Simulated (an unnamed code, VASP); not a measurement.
# Al7Tl: VASP beside the unnamed code

```xyz
8
Lattice="5.5621 0.0000 0.0000 0.0000 5.5621 0.0000 0.0000 0.0000 5.5621" Properties=species:S:1:pos:R:3 pbc="T T T"
Al    2.7811    0.0000    0.0000
Al    0.0000    2.7811    0.0000
Al    0.0000    0.0000    2.7811
Al    0.0000    2.7811    2.7811
Al    2.7811    0.0000    2.7811
Al    2.7811    2.7811    0.0000
Al    2.7811    2.7811    2.7811
Tl    0.0000    0.0000    0.0000
```

Alike in both runs: functional PBE; k mesh 8 × 8 × 8; occupations gaussian, width 0.1 eV; no spin polarisation.

The unnamed code relaxed the structure, and its values are those at the end. VASP's run is a single point on that final structure, the one shown.

|  | VASP | unnamed code |
| --- | --- | --- |
| version | VASP 6.6.1 | unnamed code |
| potentials or method | VASP PAW PBE potentials, release 64 (Al, Tl_d) | scalar-relativistic, plane waves, PAW |
| plane-wave cutoff (eV) | 520 | 420 |
| valence electrons in the cell | 34 | 34 |

|  | VASP | unnamed code | unnamed code less VASP |
| --- | --- | --- | --- |
| gap on the k mesh at the Fermi level (eV) | none | none | - |
| pressure (GPa) | -0.1 | 0.0 | +0.03 |

A gap of «none» marks a metal or a gap that the smearing closes. With one functional, cell and mesh, what is left measures potentials, basis and numerics.

Neither program's run includes spin-orbit coupling.

Run times:

- unnamed code: 28 s of wall time on 1 thread of an Arm Neoverse V1, started by `dft run input.yaml --threads 1 --pin off --max-ram 2048MiB --backend cpu --events-out ev --progress --plain --runs-dir out`.

Each time is that of a single run on a shared host, so it is rough. The unnamed code's time covers its whole relaxation, of 3 steps. The unnamed code was a development build. These times show the scale of the cost.
